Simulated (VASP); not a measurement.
Wanted: the native input for a VASP 6.6.1 run.

- Task: single point
- Functional: PBE
- Potentials or basis: VASP PAW PBE potentials, release 64 (Cd, S, Se)
- Cutoff: 400 eV
- k mesh: 6 × 6 × 1
- Occupations: gaussian, width 0.03 eV
- Spin: no spin polarisation
- Dipole correction: no
- Further INCAR settings: ALGO = Normal; EDIFF = 1e-06; NBANDS = 86

The structure of Cd2SeS (an interface model) lies in POSCAR:

```
Cd2SeS
1.0
    4.1909899095      0.0000000000      0.0000000000
    0.0000000000      4.1909899095      0.0000000000
    0.0000000000      0.0000000000     24.8272348855
Cd S Se
8 4 4
Direct
    0.0000000000      0.0000000000      0.0024779716
    0.5000000000      0.5000000000      0.1214130149
    0.0000000000      0.0000000000      0.2401630504
    0.5000000000      0.5000000000      0.3588428080
    0.0000000000      0.0000000000      0.4777612551
    0.5000000000      0.5000000000      0.6088222893
    0.0000000000      0.0000000000      0.7401060181
    0.5000000000      0.5000000000      0.8714608519
    0.0000000000      0.5000000000      0.0619840086
    0.5000000000      0.0000000000      0.1808117413
    0.0000000000      0.5000000000      0.2995349940
    0.5000000000      0.0000000000      0.4182719154
    0.0000000000      0.5000000000      0.5432994728
    0.5000000000      0.0000000000      0.6744759514
    0.0000000000      0.5000000000      0.8057803168
    0.5000000000      0.0000000000      0.9369855753
```

One way to write it, as run:

INCAR

```
ALGO = Normal ; EDIFF = 1E-6
ENCUT = 400 ; GGA = PE
GGA_COMPAT = F ; ISIF = 2
ISMEAR = 0 ; LASPH = T
LCHARG = F ; LREAL = F
LWAVE = F ; NBANDS = 86
NELM = 120 ; PREC = Accurate
SIGMA = 0.03
```

KPOINTS

```
k-points
0
Gamma
  6 6 1
```

Potentials or basis: VASP PAW PBE potentials, release 64 (Cd, S, Se).

Run with:

```console
$ cat potpaw_PBE.64/Cd/POTCAR potpaw_PBE.64/S/POTCAR potpaw_PBE.64/Se/POTCAR > POTCAR
$ mpirun -np 1 vasp_std > vasp.out
```

Results of the run:

```yaml
Pressure: 0.9 GPa
Largest_force: 0.006 eV/Å
Band_gap_on_the_k_mesh: 0.61 eV
```

Caveat: semilocal functionals underestimate gaps, and a narrow one can read as zero.

Wall time 6.9 min on 1 thread of Intel(R) Xeon(R) Platinum 8375C CPU @ 2.90GHz (Ice Lake), on a shared host, peak memory 0.54 GiB.
